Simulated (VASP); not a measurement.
Set up this calculation in VASP 6.6.1, as the native input.

| Property | Result |
| --- | --- |
| Task | single point |
| Functional | PBE |
| Potentials or basis | VASP PAW PBE potentials, release 64 (Rb_sv, Zn) |
| Cutoff | 500 eV |
| k mesh | 3 × 3 × 3 |
| Occupations | gaussian, width 0.2 eV |
| Spin | no spin polarisation |
| Dipole correction | no |
| Further INCAR settings | ALGO = Normal; EDIFF = 1e-06; NBANDS = 34 |

The structure of Rb3Zn2 lies in POSCAR:

```
Rb3Zn2
1.0
    4.5913281272      2.6508045302      4.5782186007
   -4.5913281272      2.6508045302      4.5782186007
    0.0000000000     -5.3016090604      4.5782186007
Rb Zn
3 2
Direct
    0.0000000000      0.0000000000      0.5000000000
    0.5000000000      0.0000000000      0.0000000000
    0.0000000000      0.5000000000      0.0000000000
    0.5000000000      0.5000000000      0.5000000000
    0.0000000000      0.0000000000      0.0000000000
```

The cell was generated, and may not be a known phase.

The input as run:

INCAR

```
PREC     = Accurate       # precision mode
ENCUT    = 500            # plane-wave cutoff, eV
EDIFF    = 1E-6           # SCF threshold, eV
ISMEAR   = 0              # smearing method
SIGMA    = 0.2            # smearing width, eV
LREAL    = False          # projectors in reciprocal space
LASPH    = True           # aspherical terms in the spheres
NELM     = 120            # most SCF steps
ALGO     = Normal         # electronic algorithm
ISIF     = 2              # what is computed and relaxed
LWAVE    = False          # write WAVECAR
LCHARG   = False          # write CHGCAR
GGA      = PE             # functional
NBANDS   = 34             # bands
GGA_COMPAT= False
```

KPOINTS

```
regular mesh
0
Gamma
  3 3 3
```

Potentials or basis: VASP PAW PBE potentials, release 64 (Rb_sv, Zn).

Launch:

```sh
$ cat potpaw_PBE.64/Rb_sv/POTCAR potpaw_PBE.64/Zn/POTCAR > POTCAR
$ mpirun -np 1 vasp_std > vasp.out
```

Results of the run:

- Pressure: 0.0 GPa
- Band gap on the k mesh: zero (an odd number of electrons rules out a gap without spin polarisation)

It took 2.3 min on 1 thread of Intel(R) Xeon(R) Processor (Emerald Rapids), with other jobs on the host, peak memory 0.4 GiB.
